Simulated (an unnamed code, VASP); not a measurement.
**Two plane-wave programs on CdSe**

```
Cd Se
1.0
     3.89597    0.00000    0.00000
     0.00000    3.89597    0.00000
     0.00000    0.00000    4.99599
Cd Se
1 1
Direct
  0.00000 0.00000 0.00000
  0.00000 0.00000 0.50000
```

Alike in both runs: functional PBE; k mesh 6 × 6 × 4; occupations gaussian, width 0.1 eV; no spin polarisation.

The unnamed code relaxed the structure, and its values are those at the end. VASP's run is a single point on that final structure, the one shown.

```csv
,VASP,unnamed code
version,VASP 6.6.1,unnamed code
potentials or method,"VASP PAW PBE potentials, release 64 (Cd, Se)","scalar-relativistic, plane waves, PAW"
plane-wave cutoff (eV),520,420
valence electrons in the cell,18,36
```

|  | VASP | unnamed code | unnamed code less VASP |
| --- | --- | --- | --- |
| gap on the k mesh at the Fermi level (eV) | none | none | - |
| pressure (GPa) | 0.4 | 0.2 | -0.24 |

A gap of «none» marks a metal or a gap that the smearing closes. VASP's potentials hold 18 valence electrons a cell and the unnamed code's 36, so a difference there can come from the potentials and not from the codes.

Run times:

|  | unnamed code | VASP |
| --- | --- | --- |
| wall time | 17 s | not given |
| run on | 1 thread | 1 core |
| processor | Intel Xeon Platinum 8488C (Sapphire Rapids) | Intel Xeon 6975P-C (Granite Rapids) |
| launch command | `dft run input.yaml --threads 1 --pin off --max-ram 2560MiB --backend cpu --events-out ev --progress --plain --runs-dir out` | `mpirun -np 1 vasp_std > vasp.out` |

Each time is that of a single run on a host shared with other jobs, which can slow it. The unnamed code's time covers its whole relaxation, of 9 steps. The unnamed code was a development build. These times show the scale of the cost.
